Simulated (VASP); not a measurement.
# BaTe (Fm-3m) in VASP: notebook

BaTe is run at these levels: PBEsol; tasks: elastic constants.

All numbers are computed with VASP 6.6.1; they aren't measurements. Logs are shortened: lines on timing, memory, paths and dates and some standing lists are left out, and cuts for length are marked.

**1. The cell of the first run**

Symmetry: Fm-3m, No. 225, cubic system. Conventional cell: a = 6.875 Å, b = 6.875 Å, c = 6.875 Å, α = 90.00°, β = 90.00°, γ = 90.00°. Ba (site symmetry m-3m) has 6 Te at 3.44 Å within 4.5 Å. Te (site symmetry m-3m) has 6 Ba at 3.44 Å within 4.5 Å.

**2. Elastic constants, PBEsol**

INCAR reads:

```
SYSTEM = BaTe
  PREC = Accurate
  ENCUT = 600
  EDIFF = 1E-8
  ISMEAR = 0
  SIGMA = 0.01
  LREAL = .FALSE.
  LASPH = .TRUE.
  NELM = 100
  ALGO = Normal
  ISIF = 3
  LWAVE = .FALSE.
  LCHARG = .TRUE.
  GGA = PS
  NBANDS = 15
  IBRION = 6
  NFREE = 2
  POTIM = 0.015
  NSW = 1
```

KPOINTS reads:

```
Automatic mesh
0
G
  6 6 6
  0 0 0
```

POSCAR reads:

```
BaTe
1.0
    0.0000000000      3.4374692132      3.4374692132
    3.4374692132      0.0000000000      3.4374692132
    3.4374692132      3.4374692132      0.0000000000
Ba Te
1 1
Direct
    0.0000000000      0.0000000000      0.0000000000
    0.5000000000      0.5000000000      0.5000000000
```

Potentials or basis: VASP PAW PBE potentials, release 64 (Ba_sv, Te).

On the command line:

```bash
$ cat potpaw_PBE.64/Ba_sv/POTCAR potpaw_PBE.64/Te/POTCAR > POTCAR
$ mpirun -np 1 vasp_std > vasp.out
```

OUTCAR:

```text
SYSTEM = BaTe
   PREC = Accurate
   ENCUT = 600
   EDIFF = 1E-8
   ISMEAR = 0
   LREAL = .FALSE.
   LASPH = .TRUE.
   NELM = 100
   ISIF = 3
   GGA = PS
   IBRION = 6
   NFREE = 2
   POTIM = 0.015
   NSW = 1

 ion  position               nearest neighbor table
   1  0.000  0.000  0.000-   2 3.44   2 3.44   2 3.44   2 3.44   2 3.44   2 3.44
   2  0.500  0.500  0.500-   1 3.44   1 3.44   1 3.44   1 3.44   1 3.44   1 3.44

  LATTYP: Found a face centered cubic cell.
 ALAT       =     6.8749384264

  Lattice vectors:

 A1 = (   0.0000000000,   3.4374692132,   3.4374692132)
 A2 = (   3.4374692132,   0.0000000000,   3.4374692132)
 A3 = (   3.4374692132,   3.4374692132,   0.0000000000)

Analysis of symmetry for initial positions (statically):
=====================================================================
 Subroutine PRICEL returns:
 Original cell was already a primitive cell.

 Routine SETGRP: Setting up the symmetry group for a
 face centered cubic supercell.

 Subroutine GETGRP returns: Found 48 space group operations
 (whereof 48 operations were pure point group operations)
 out of a pool of 48 trial point group operations.

The static configuration has the point symmetry O_h .

Analysis of symmetry for dynamics (positions and initial velocities):
=====================================================================
 Subroutine PRICEL returns:
 Original cell was already a primitive cell.

 Routine SETGRP: Setting up the symmetry group for a
 face centered cubic supercell.

 Subroutine GETGRP returns: Found 48 space group operations
 (whereof 48 operations were pure point group operations)
 out of a pool of 48 trial point group operations.

The dynamic configuration has the point symmetry O_h .

 Subroutine INISYM returns: Found 48 space group operations
 (whereof 48 operations are pure point group operations),
 and found     1 'primitive' translations

----------------------------------------------------------------------------------------

                                     Primitive cell

  volume of cell :      81.2356

  direct lattice vectors                    reciprocal lattice vectors
     0.000000000  3.437469213  3.437469213    -0.145455848  0.145455848  0.145455848
     3.437469213  0.000000000  3.437469213     0.145455848 -0.145455848  0.145455848
     3.437469213  3.437469213  0.000000000     0.145455848  0.145455848 -0.145455848

  length of vectors
     4.861315582  4.861315582  4.861315582     0.251936919  0.251936919  0.251936919

  position of ions in fractional coordinates (direct lattice)
     0.000000000  0.000000000  0.000000000
     0.500000000  0.500000000  0.500000000

  ion indices of the primitive-cell ions
   primitive index   ion index
                 1           1
                 2           2

----------------------------------------------------------------------------------------

 KPOINTS: Automatic mesh

Automatic generation of k-mesh.
 Grid dimensions read from file:
 generate k-points for:    6    6    6

 Generating k-lattice:

  Cartesian coordinates                     Fractional coordinates (reciprocal lattice)
    -0.024242641  0.024242641  0.024242641     0.166666667  0.000000000  0.000000000
     0.024242641 -0.024242641  0.024242641     0.000000000  0.166666667  0.000000000
     0.024242641  0.024242641 -0.024242641     0.000000000  0.000000000  0.166666667

  Length of vectors
     0.041989487  0.041989487  0.041989487

  Shift w.r.t. Gamma in fractional coordinates (k-lattice)
     0.000000000  0.000000000  0.000000000

 Subroutine IBZKPT returns following result:
 ===========================================

 Found     16 irreducible k-points:

 Following reciprocal coordinates:
            Coordinates               Weight
  0.000000  0.000000  0.000000      1.000000
  0.166667  0.000000  0.000000      8.000000
  0.333333  0.000000  0.000000      8.000000
  0.500000  0.000000  0.000000      4.000000
  0.166667  0.166667  0.000000      6.000000
  0.333333  0.166667  0.000000     24.000000
[... 50 lines left out ...]
  Fermi-wavevector in a.u.,A,eV,Ry     =   0.952502  1.799968 12.344029  0.907261
  Thomas-Fermi vector in A             =   2.081071
   LORBIT       =      0    0 simple, 1 ext, 2 COOP (PROOUT), +10 PAW based schemes
   GGA     = PS    functional components
   LHFCALC =     F    Hartree Fock is set to
   AEXX    =    0.0000 exact exchange contribution
   IVDW    =     0    specifies the selected vdW correction
   LEPSILON=     F    determine dielectric tensor
   LRPA    =     F    only Hartree local field effects (RPA)
 finite differences with symmetry
 non-spin polarized calculation
 Gauss-broadening in eV      SIGMA  =   0.01
  energy-cutoff  :      600.00
  volume of cell :       81.24
 maximum number of plane-waves:      2733
   NGX = 19   NGY = 19   NGZ = 19

--------------------------------------- Ionic step        1  -------------------------------------------

 number of electron      16.0000000 magnetization

 Free energy of the ion-electron system (eV)
  ---------------------------------------------------
  ext. energy  EPLUGINS =         0.00000000
  ---------------------------------------------------
  free energy    TOTEN  =        -9.17679194 eV

  energy without entropy =       -9.17679194  energy(sigma->0) =       -9.17679194

------------------------ aborting loop because EDIFF is reached ----------------------------------------

  FORCE on cell =-STRESS in cart. coord.  units (eV):
  Direction    XX          YY          ZZ          XY          YZ          ZX
  --------------------------------------------------------------------------------------
  -------------------------------------------------------------------------------------
  Total        0.7195159      0.7195159      0.7195159     -0.0000000      0.0000000     -0.0000000
  in kB       14.1907223     14.1907223     14.1907223     -0.0000000      0.0000000     -0.0000000
  external PRESSURE =      14.1907223 kB  Pullay stress =       0.0000000 kB
[... 89 lines left out ...]
  FREE ENERGIE OF THE ION-ELECTRON SYSTEM (eV)
  ---------------------------------------------------
  free  energy   TOTEN  =        -9.1602622678 eV

  energy  without entropy=       -9.1602622678  energy(sigma->0) =       -9.16026227

[... ionic steps 4 to 14 ...]

--------------------------------------- Ionic step       15  -------------------------------------------

 number of electron      16.0000000 magnetization

------------------------ aborting loop because EDIFF is reached ----------------------------------------
[... 67 lines left out ...]
--------------------------------------- Ionic step       17  -------------------------------------------

 number of electron      16.0000000 magnetization

 Free energy of the ion-electron system (eV)
  ---------------------------------------------------
  ext. energy  EPLUGINS =         0.00000000
  ---------------------------------------------------
  free energy    TOTEN  =        -9.17649796 eV

  energy without entropy =       -9.17649796  energy(sigma->0) =       -9.17649796

 E-fermi :   2.5871     XC(G=0):  -8.6293

 val. band max:        2.5059064280   @ k =   0.0000   0.0000   0.0000
 cond. band min:       3.8062958868   @ k =   0.0000   0.5000   0.5000
 fundamental gap:      1.3003894588
 Fermi energy:         2.5870980298

 k-point     1 :       0.0000    0.0000    0.0000
  band No.  band energies     occupation
      1     -24.3431      2.00000
      2      -9.4964      2.00000
      3      -9.4962      2.00000
      4      -9.4962      2.00000
      5      -7.1987      2.00000
      6       2.5059      2.00000
      7       2.5059      2.00000
      8       2.5059      2.00000
      9       5.3279      0.00000
     10       5.3283      0.00000
     11       5.3283      0.00000
     12       5.4731      0.00000
     13       6.0335      0.00000
     14       6.0343      0.00000
[... 401 lines left out ...]
      2      -9.8421      2.00000
      3      -9.6887      2.00000
      4      -9.5478      2.00000
      5      -6.5953      2.00000
      6       0.7794      2.00000
      7       1.4552      2.00000
      8       1.4782      2.00000
      9       5.6283      0.00000
     10       7.1276      0.00000
     11       7.3598      0.00000
     12       7.5713      0.00000
     13       9.0737      0.00000
     14       9.2976      0.00000
     15      10.7030      0.00000

 [... further k-points ...]

------------------------ aborting loop because EDIFF is reached ----------------------------------------

  FORCE on cell =-STRESS in cart. coord.  units (eV):
  Direction    XX          YY          ZZ          XY          YZ          ZX
  --------------------------------------------------------------------------------------
  -------------------------------------------------------------------------------------
  Total        0.7234594      0.7189203      0.7189203      0.0000000      0.0000000      0.0000000
  in kB       14.2684990     14.1789771     14.1789771      0.0000000      0.0000000      0.0000000
  external PRESSURE =      14.2088177 kB  Pullay stress =       0.0000000 kB
[... 17 lines left out ...]
  FREE ENERGIE OF THE ION-ELECTRON SYSTEM (eV)
  ---------------------------------------------------
  free  energy   TOTEN  =        -9.1764979603 eV

  energy  without entropy=       -9.1764979603  energy(sigma->0) =       -9.17649796

 INTERNAL STRAIN TENSORS FROM STRAINED CELLS
 ============================================

 INTERNAL STRAIN TENSOR FOR ION    1 for displacements in x,y,z  (eV/Angst):
          X           Y           Z          XY          YZ          ZX
  --------------------------------------------------------------------------------
  x     0.00000    -0.00000     0.00000    -0.00000    -0.00000     0.00000
  y    -0.00000     0.00000    -0.00000    -0.00000     0.00000     0.00000
  z    -0.00000     0.00000    -0.00000     0.00000     0.00000     0.00000

 INTERNAL STRAIN TENSORS FROM DISPLACED ATOMS
 ============================================

 INTERNAL STRAIN TENSOR FOR ION    1 for displacements in x,y,z  (eV/Angst):
          X           Y           Z          XY          YZ          ZX
  --------------------------------------------------------------------------------
  x     0.00000     0.00000     0.00000     0.00000     0.00000     0.00000
  y     0.00000     0.00000     0.00000     0.00000     0.00000     0.00000
  z     0.00000     0.00000     0.00000     0.00000     0.00000     0.00000

 INTERNAL STRAIN TENSOR FOR ION    2 for displacements in x,y,z  (eV/Angst):
          X           Y           Z          XY          YZ          ZX
  --------------------------------------------------------------------------------
  x     0.00000     0.00000     0.00000     0.00000     0.00000     0.00000
  y     0.00000     0.00000     0.00000     0.00000     0.00000     0.00000
  z     0.00000     0.00000     0.00000     0.00000     0.00000     0.00000

 Eigenvectors and eigenvalues of the dynamical matrix
 ----------------------------------------------------

   1 f  =    3.108388 THz    19.530580 2PiTHz  103.684674 cm-1    12.855255 meV
             X         Y         Z           dx          dy          dz
      0.000000  0.000000  0.000000    -0.000000    0.693764    0.000000
      3.437469  3.437469  3.437469     0.000000   -0.720203    0.000000
[... 21 lines left out ...]
   6 f/i=    0.001039 THz     0.006527 2PiTHz    0.034650 cm-1     0.004296 meV
             X         Y         Z           dx          dy          dz
      0.000000  0.000000  0.000000     0.510995    0.505062   -0.049885
      3.437469  3.437469  3.437469     0.492236    0.486521   -0.048054

--------------------------------------------------------------------------------------------------------

 ELASTIC MODULI CONTR FROM IONIC RELAXATION (kBar)
 Direction    XX          YY          ZZ          XY          YZ          ZX
 --------------------------------------------------------------------------------
 XX           0.0000      0.0000      0.0000      0.0000      0.0000      0.0000
 YY           0.0000      0.0000      0.0000      0.0000      0.0000      0.0000
 ZZ           0.0000      0.0000      0.0000      0.0000      0.0000      0.0000
 XY           0.0000      0.0000      0.0000      0.0000      0.0000      0.0000
 YZ           0.0000      0.0000      0.0000      0.0000      0.0000      0.0000
 ZX           0.0000      0.0000      0.0000      0.0000      0.0000      0.0000
 --------------------------------------------------------------------------------

 TOTAL ELASTIC MODULI (kBar)
 Direction    XX          YY          ZZ          XY          YZ          ZX
 --------------------------------------------------------------------------------
 XX         932.6473     82.9117     82.9117     -0.0000     -0.0000     -0.0000
 YY          82.9117    932.6473     82.9117      0.0000      0.0000      0.0000
 ZZ          82.9117     82.9117    932.6473     -0.0000     -0.0000      0.0000
 XY          -0.0000      0.0000     -0.0000    105.8850      0.0000      0.0000
 YZ          -0.0000      0.0000     -0.0000      0.0000    105.8850      0.0000
 ZX          -0.0000      0.0000      0.0000      0.0000      0.0000    105.8850
 --------------------------------------------------------------------------------
```

Run time: 15 min. Hardware: 1 thread of Oxide Virtual Turin-like, shared host; peak memory 0.33 GiB.

What came out:

| Item | Value |
| --- | --- |
| Elastic constants C11, C12, C44 | 95, 10, 11 GPa |
| Voigt bulk modulus | 38 GPa |
| Highest phonon frequency at Γ, LO-TO splitting left out | 104 cm⁻¹ |

Phonon frequencies in cm⁻¹ (negative: imaginary):
```
              q point        frequencies
(0.000, 0.000, 0.000)  0 0 0 104 104 104
```

Elastic tensor in Voigt notation (GPa, in the Cartesian axes of the cell as first typed):
```
95 10 10  0  0  0
10 95 10  0  0  0
10 10 95  0  0  0
 0  0  0 11  0  0
 0  0  0  0 11  0
 0  0  0  0  0 11
```

Clamped-ion elastic tensor (GPa):
```
95 10 10  0  0  0
10 95 10  0  0  0
10 10 95  0  0  0
 0  0  0 11  0  0
 0  0  0  0 11  0
 0  0  0  0  0 11
```

On the elastic constants: the cell is under a pressure of 1.4 GPa, the mean of the first three numbers on the first "in kB" line of OUTCAR. By the convention of its IBRION = 6 tables, VASP leaves the pressure out of the nine constants of the upper-left block (C11, C12, …, C33). The slopes of stress against strain, which give the moduli and decide stability, include it. So 1.4 GPa was added to those nine, and the others, such as C44, are unchanged. That makes C11 95 GPa in place of 93, and the Voigt bulk modulus 38 GPa in place of 37. The table in the OUTCAR excerpt is as VASP printed it.

Caveat: the cell is under stress, which shifts elastic constants; the PAW data sets were made with another functional, which shifts forces and pressure a little; spin-orbit coupling is left out, which moves the levels of the heavy elements.

**3. Elastic constants, PBEsol**

This run uses another cell than the first one, of 41.83 Å³/atom.

INCAR reads:

```
SYSTEM = BaTe
PREC = Accurate
ENCUT = 600
EDIFF = 1E-8
ISMEAR = 0
SIGMA = 0.01
LREAL = .False.
LASPH = .True.
NELM = 100
ALGO = Normal
ISIF = 3
LWAVE = .False.
LCHARG = .True.
GGA = PS
NBANDS = 15
IBRION = 6
NFREE = 2
POTIM = 0.015
NSW = 1
```

KPOINTS reads:

```
Automatic mesh
0
Gamma
  6 6 6
  0 0 0
```

POSCAR reads:

```
BaTe
1.0
    0.0000000000      3.4713686740      3.4713686740
    3.4713686740      0.0000000000      3.4713686740
    3.4713686740      3.4713686740      0.0000000000
Ba Te
1 1
Direct
    0.0000000000      0.0000000000      0.0000000000
    0.5000000000      0.5000000000      0.5000000000
```

Potentials or basis: VASP PAW PBE potentials, release 64 (Ba_sv, Te).

On the command line:

```bash
$ cat potpaw_PBE.64/Ba_sv/POTCAR potpaw_PBE.64/Te/POTCAR > POTCAR
$ mpirun -np 1 vasp_std > vasp.out
```

Run time: 13 min. Hardware: 1 thread of Oxide Virtual Turin-like, shared host; peak memory 0.33 GiB.

Results (log left out):

* Elastic constants C11, C12, C44: 83, 9, 11 GPa
* Voigt bulk modulus: 33 GPa
* Highest phonon frequency at Γ, LO-TO splitting left out: 98 cm⁻¹

Phonon frequencies in cm⁻¹ (negative: imaginary):
| q point | frequencies |
| --- | --- |
| (0.000, 0.000, 0.000) | 0 0 0 98 98 98 |

Elastic tensor in Voigt notation (GPa, in the Cartesian axes of the cell as first typed):
```
83  9  9  0  0  0
 9 83  9  0  0  0
 9  9 83  0  0  0
 0  0  0 11  0  0
 0  0  0  0 11  0
 0  0  0  0  0 11
```

Clamped-ion elastic tensor (GPa):
```
83  9  9  0  0  0
 9 83  9  0  0  0
 9  9 83  0  0  0
 0  0  0 11  0  0
 0  0  0  0 11  0
 0  0  0  0  0 11
```

On the elastic constants: here the cell is under a pressure of 0.37 GPa, so 0.37 GPa was added to the nine constants of the upper-left block (C11, C12, …, C33). That makes C11 83 GPa in place of 82.

Caveat: the PAW data sets were made with another functional, which shifts forces and pressure a little; spin-orbit coupling is left out, which moves the levels of the heavy elements.
